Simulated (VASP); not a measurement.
# SnO2 in VASP: single point with PBE

Aim: the single point of SnO2 with PBE.

Everything below comes from runs of VASP 6.6.1. Logs are shortened: lines on timing, memory, paths and dates and some standing lists are left out, and cuts for length are marked.

## (1) The cell of the first run

The typed cell holds 12 atoms: a = 3.238 Å, b = 6.827 Å, c = 6.827 Å, α = 90.00°, β = 90.00°, γ = 90.00°.

## (2) Single point, PBE

Input file INCAR:

```
PREC     = Accurate       # precision mode
ENCUT    = 520            # plane-wave cutoff, eV
EDIFF    = 1E-6           # SCF threshold, eV
ISMEAR   = 0              # smearing method
SIGMA    = 0.05           # smearing width, eV
LREAL    = F              # projectors in reciprocal space
LASPH    = T              # aspherical terms in the spheres
NELM     = 80             # most SCF steps
ALGO     = Normal         # electronic algorithm
ISIF     = 2              # what is computed and relaxed
LWAVE    = F              # write WAVECAR
LCHARG   = F              # write CHGCAR
GGA      = PE             # functional
NBANDS   = 64             # bands
KPAR     = 4
```

Input file KPOINTS:

```
regular mesh
0
Gamma
  8 4 4
```

Input file POSCAR:

```
SnO2
1.0
    0.0000000000      0.0000000000     -3.2379909406
    4.8277049961      4.8277049961      0.0000000000
    4.8277049961     -4.8277049961      0.0000000000
Sn O
4 8
Direct
    0.0000165062      0.0000188468      0.0000240884
   -0.0000226525      0.4999855540      0.4999752294
    0.5000057599      0.5000157431     -0.0000244746
    0.5000070075     -0.0000134122      0.5000250648
    0.0000047364      0.3065793767      0.0000888816
   -0.0000024023      0.8065415380      0.5001143308
    0.4999735764      0.4998940399      0.6934126301
    0.5000114481     -0.0000978393      0.1934590903
    0.0000070538      0.6934550412     -0.0001034324
   -0.0000012609      0.1934170878      0.4999079806
    0.4999806510      0.5000761586      0.3065369942
    0.5000195765      0.0001278654      0.8065836169
```

Potentials or basis: VASP PAW PBE potentials, release 64 (Sn_d, O).

The run is started by

```
> cat potpaw_PBE.64/Sn_d/POTCAR potpaw_PBE.64/O/POTCAR > POTCAR
> mpirun -np 4 vasp_std > vasp.out
```

OUTCAR:

```text
PREC = Accurate
   ENCUT = 520
   EDIFF = 1E-6
   ISMEAR = 0
   LREAL = F
   LASPH = T
   NELM = 80
   ISIF = 2
   GGA = PE

 ion  position               nearest neighbor table
   1  0.000  0.000  0.000-   8 2.09   8 2.09  12 2.09  12 2.09   5 2.09   9 2.09
   2  1.000  0.500  0.500-   7 2.09  11 2.09   7 2.09  11 2.09   6 2.09  10 2.09
   3  0.500  0.500  1.000-   5 2.09   5 2.09   9 2.09   9 2.09  11 2.09   7 2.09
   4  0.500  1.000  0.500-  10 2.09  10 2.09   6 2.09   6 2.09  12 2.09   8 2.09
   5  0.000  0.307  0.000-   3 2.09   3 2.09   1 2.09
   6  1.000  0.807  0.500-   4 2.09   4 2.09   2 2.09
   7  0.500  0.500  0.693-   2 2.09   2 2.09   3 2.09
   8  0.500  1.000  0.193-   1 2.09   1 2.09   4 2.09
   9  0.000  0.693  1.000-   3 2.09   3 2.09   1 2.09
  10  1.000  0.193  0.500-   4 2.09   4 2.09   2 2.09
  11  0.500  0.500  0.307-   2 2.09   2 2.09   3 2.09
  12  0.500  0.000  0.807-   1 2.09   1 2.09   4 2.09

  LATTYP: Found a simple tetragonal cell.
 ALAT       =     6.8274058806
 C/A-ratio  =     0.4742637244

  Lattice vectors:

 A1 = (   4.8277049961,   4.8277049961,   0.0000000000)
 A2 = (   4.8277049961,  -4.8277049961,   0.0000000000)
 A3 = (   0.0000000000,   0.0000000000,  -3.2379909406)

Analysis of symmetry for initial positions (statically):
=====================================================================
 Subroutine PRICEL returns:
 Original cell was already a primitive cell.

 Routine SETGRP: Setting up the symmetry group for a
 simple tetragonal supercell.

 Subroutine GETGRP returns: Found  1 space group operations
 (whereof  1 operations were pure point group operations)
 out of a pool of 16 trial point group operations.

The static configuration has the point symmetry C_1 .

Analysis of symmetry for dynamics (positions and initial velocities):
=====================================================================
 Subroutine PRICEL returns:
 Original cell was already a primitive cell.

 Routine SETGRP: Setting up the symmetry group for a
 simple tetragonal supercell.

 Subroutine GETGRP returns: Found  1 space group operations
 (whereof  1 operations were pure point group operations)
 out of a pool of 16 trial point group operations.

The dynamic configuration has the point symmetry C_1 .

 Subroutine INISYM returns: Found  1 space group operations
 (whereof  1 operations are pure point group operations),
 and found     1 'primitive' translations

----------------------------------------------------------------------------------------

                                     Primitive cell

  volume of cell :     150.9340

  direct lattice vectors                    reciprocal lattice vectors
     0.000000000  0.000000000 -3.237990941     0.000000000  0.000000000 -0.308833477
     4.827704996  4.827704996  0.000000000     0.103568880  0.103568880  0.000000000
     4.827704996 -4.827704996  0.000000000     0.103568880 -0.103568880  0.000000000

  length of vectors
     3.237990941  6.827405881  6.827405881     0.308833477  0.146468515  0.146468515

  position of ions in fractional coordinates (direct lattice)
     0.000016506  0.000018847  0.000024088
     0.999977347  0.499985554  0.499975229
     0.500005760  0.500015743  0.999975525
     0.500007008  0.999986588  0.500025065
     0.000004736  0.306579377  0.000088882
     0.999997598  0.806541538  0.500114331
     0.499973576  0.499894040  0.693412630
     0.500011448  0.999902161  0.193459090
     0.000007054  0.693455041  0.999896568
     0.999998739  0.193417088  0.499907981
     0.499980651  0.500076159  0.306536994
     0.500019577  0.000127865  0.806583617

  ion indices of the primitive-cell ions
   primitive index   ion index
                 1           1
                 2           2
                 3           3
                 4           4
                 5           5
                 6           6
                 7           7
                 8           8
                 9           9
                10          10
                11          11
                12          12

----------------------------------------------------------------------------------------

 KPOINTS: regular mesh

Automatic generation of k-mesh.
 Grid dimensions read from file:
 generate k-points for:    8    4    4

 Generating k-lattice:

  Cartesian coordinates                     Fractional coordinates (reciprocal lattice)
     0.000000000  0.000000000 -0.038604185     0.125000000  0.000000000  0.000000000
     0.025892220  0.025892220  0.000000000     0.000000000  0.250000000  0.000000000
     0.025892220 -0.025892220  0.000000000     0.000000000  0.000000000  0.250000000

  Length of vectors
     0.038604185  0.036617129  0.036617129

  Shift w.r.t. Gamma in fractional coordinates (k-lattice)
     0.000000000  0.000000000  0.000000000

 Subroutine IBZKPT returns following result:
 ===========================================

 Found     68 irreducible k-points:

 Following reciprocal coordinates:
            Coordinates               Weight
  0.000000  0.000000  0.000000      1.000000
  0.125000  0.000000  0.000000      2.000000
  0.250000  0.000000  0.000000      2.000000
  0.375000  0.000000  0.000000      2.000000
  0.500000  0.000000  0.000000      1.000000
  0.000000  0.250000  0.000000      2.000000
[... 16 lines left out ...]
  0.000000  0.000000  0.500000      1.000000
  0.125000  0.500000  0.000000      2.000000
 [... further k-points ...]
   k-points           NKPTS =     68   k-points in BZ     NKDIM =     68   number of bands    NBANDS=     64
   number of dos      NEDOS =    301   number of ions     NIONS =     12
   total plane-waves  NPLWV =  69984
   dimension x,y,z NGX =    24 NGY =   54 NGZ =   54
   dimension x,y,z NGXF=    48 NGYF=  108 NGZF=  108
   ions per type =               4   8
   NGX,Y,Z   is equivalent  to a cutoff of  12.32, 13.15, 13.15 a.u.
   NGXF,Y,Z  is equivalent  to a cutoff of  24.64, 26.30, 26.30 a.u.
 SYSTEM =  unknown system
   PREC   = accura    normal or accurate (medium, high low for compatibility)
   ISTART =      0    job   : 0-new  1-cont  2-samecut
   ICHARG =      2    charge: 1-file 2-atom 10-const
   ISPIN  =      1    spin polarized calculation?
   LNONCOLLINEAR =      F non collinear calculations
   LSORBIT =      F    spin-orbit coupling
   LASPH  =      T    aspherical Exc in radial PAW
   ENCUT  =  520.0 eV  38.22 Ry    6.18 a.u.   6.02 12.69 12.69*2*pi/ulx,y,z
   NELM   =     80;   NELMIN=  2; NELMDL= -5     # of ELM steps
   EDIFF  = 0.1E-05   stopping-criterion for ELM
   LREAL  =      F    real-space projection
   EDIFFG = 0.1E-04   stopping-criterion for IOM
   NSW    =      0    number of steps for IOM
   IBRION =     -1    ionic relax: 0-MD 1-quasi-New 2-CG
   NFREE  =      0    steps in history (QN), initial steepest desc. (CG)
   ISIF   =      2    stress and relaxation
   ISYM   =      2    0-nonsym 1-usesym 2-fastsym
   POTIM  = 0.5000    time-step for ionic-motion
   TEBEG  =    0.0;   TEEND  =   0.0 temperature during run
   PSTRESS=    0.0 pullay stress
   NELECT =     104.0000    total number of electrons
   NUPDOWN=      -1.0000    fix difference up-down
   EMIN   =  10.00;   EMAX   =-10.00  energy-range for DOS
   EFERMI =   0.00;   METHOD = LEGACY
   ISMEAR =     0;   SIGMA  =   0.05  broadening in eV -4-tet -1-fermi 0-gaus
   EFERMI_NEDOS =   21; number of points for ismear=-14 and -15
   IALGO  =     38    algorithm
   IMIX   =      4    mixing-type and parameters
     AMIX     =   0.40;   BMIX     =  1.00
     AMIX_MAG =   1.60;   BMIX_MAG =  1.00
  volume/ion in A,a.u.               =      12.58        84.88
  Fermi-wavevector in a.u.,A,eV,Ry     =   1.445962  2.732472 28.447149  2.090806
  Thomas-Fermi vector in A             =   2.564085
   LORBIT       =      0    0 simple, 1 ext, 2 COOP (PROOUT), +10 PAW based schemes
   GGA     = PE    functional components
   LHFCALC =     F    Hartree Fock is set to
   AEXX    =    0.0000 exact exchange contribution
   IVDW    =     0    specifies the selected vdW correction
   LEPSILON=     F    determine dielectric tensor
   LRPA    =     F    only Hartree local field effects (RPA)
 non-spin polarized calculation
 Gauss-broadening in eV      SIGMA  =   0.05
  energy-cutoff  :      520.00
  volume of cell :      150.93
 maximum number of plane-waves:      4116
   NGX = 13   NGY = 25   NGZ = 25

 number of electron     104.0000046 magnetization

 Free energy of the ion-electron system (eV)
  ---------------------------------------------------
  ext. energy  EPLUGINS =         0.00000000
  ---------------------------------------------------
  free energy    TOTEN  =       -74.62236410 eV

  energy without entropy =      -74.62236410  energy(sigma->0) =      -74.62236410

 E-fermi :   5.7786     XC(G=0): -10.9756

 val. band max:        5.5305099405   @ k =   0.0000   0.0000   0.0000
 cond. band min:       6.1988081023   @ k =   0.0000   0.0000   0.0000
 fundamental gap:      0.6682981619
 Fermi energy:         5.7786154769

 k-point     1 :       0.0000    0.0000    0.0000
  band No.  band energies     occupation
      1     -15.5050      2.00000
      2     -15.2644      2.00000
      3     -15.2644      2.00000
      4     -14.8409      2.00000
      5     -14.6477      2.00000
      6     -14.6252      2.00000
[... 56 lines left out ...]
     63      16.0091      0.00000
     64      16.0091      0.00000

 k-point     2 :       0.1250    0.0000    0.0000
  band No.  band energies     occupation
      1     -15.4402      2.00000
      2     -15.2021      2.00000
      3     -15.2021      2.00000
      4     -14.7722      2.00000
      5     -14.7445      2.00000
      6     -14.7445      2.00000
[... 1463 lines left out ...]
     63      16.4789      0.00000
     64      16.4835      0.00000

 k-point    24 :       0.1250    0.5000    0.0000
  band No.  band energies     occupation
      1     -15.3204      2.00000
      2     -15.3204      2.00000
      3     -15.0080      2.00000
      4     -15.0079      2.00000
      5     -14.7426      2.00000
      6     -14.7426      2.00000
[... 56 lines left out ...]
     63      16.4240      0.00000
     64      16.5021      0.00000

 [... further k-points ...]

------------------------ aborting loop because EDIFF is reached ----------------------------------------

  FORCE on cell =-STRESS in cart. coord.  units (eV):
  Direction    XX          YY          ZZ          XY          YZ          ZX
  --------------------------------------------------------------------------------------
  -------------------------------------------------------------------------------------
  Total        0.4693738      0.4620176      0.7515390     -0.0001162      0.0002703     -0.0001525
  in kB        4.9824431      4.9043563      7.9776510     -0.0012337      0.0028690     -0.0016186
  external PRESSURE =       5.9548168 kB  Pullay stress =       0.0000000 kB

 VOLUME and BASIS-vectors are now :
 -----------------------------------------------------------------------------
  energy-cutoff  :      520.00
  volume of cell :      150.93
      direct lattice vectors                 reciprocal lattice vectors
     0.000000000  0.000000000 -3.237990941     0.000000000  0.000000000 -0.308833477
     4.827704996  4.827704996  0.000000000     0.103568880  0.103568880  0.000000000
     4.827704996 -4.827704996  0.000000000     0.103568880 -0.103568880  0.000000000

 POSITION                                       TOTAL-FORCE (eV/Angst)
 -----------------------------------------------------------------------------------
      0.00021     -0.00003     -0.00005        -0.000356      0.000229      0.000087
      4.82752      0.00005     -3.23792        -0.000365     -0.000485     -0.000052
      7.24152     -2.41366     -1.61901        -0.000092     -0.000110      0.000105
      7.24161      2.41367     -1.61902        -0.000452     -0.000002      0.000424
      1.48050      1.47965     -0.00002        -0.010728     -0.010097      0.000035
      6.30815      1.47934     -3.23798        -0.010049     -0.009238     -0.000208
      5.76093     -0.93425     -1.61891         0.011026     -0.010366     -0.000455
      5.76120      3.89327     -1.61903         0.010548     -0.009804      0.000004
      8.17500     -1.47941     -0.00002         0.010279      0.009918      0.000118
      3.34717     -1.47965     -3.23799         0.011166      0.010576     -0.000163
      3.89409      0.93435     -1.61893        -0.009927      0.009728     -0.000196
      3.89457     -3.89333     -1.61906        -0.011049      0.009650      0.000302
 -----------------------------------------------------------------------------------
    total drift:                               -0.000002      0.000017     -0.000002

  FREE ENERGIE OF THE ION-ELECTRON SYSTEM (eV)
  ---------------------------------------------------
  free  energy   TOTEN  =       -74.6223641035 eV

  energy  without entropy=      -74.6223641035  energy(sigma->0) =      -74.62236410
```

It took 1.7 min on 4 MPI ranks of Intel Xeon 6975P-C (Granite Rapids), shared host; peak memory 0.56 GiB.

Results:

```yaml
Free_energy: -74.6224 eV
Pressure: 0.6 GPa
Largest_force: 0.015 eV/Å
Band_gap_on_the_k_mesh: 0.67 eV
```

Forces in eV/Å, atoms in the order of the input:
```
Sn   0.000  0.000  0.000
Sn   0.000  0.000  0.000
Sn   0.000  0.000  0.000
Sn   0.000  0.000  0.000
O   -0.011 -0.010  0.000
O   -0.010 -0.009  0.000
O    0.011 -0.010  0.000
O    0.011 -0.010  0.000
O    0.010  0.010  0.000
O    0.011  0.011  0.000
O   -0.010  0.010  0.000
O   -0.011  0.010  0.000
```

Stress tensor (GPa, compression positive):
```
0.50 0.00 0.00
0.00 0.49 0.00
0.00 0.00 0.80
```

Caveat: semilocal functionals underestimate gaps, and a narrow one can read as zero; spin-orbit coupling is left out, which moves the levels of the heavy elements.
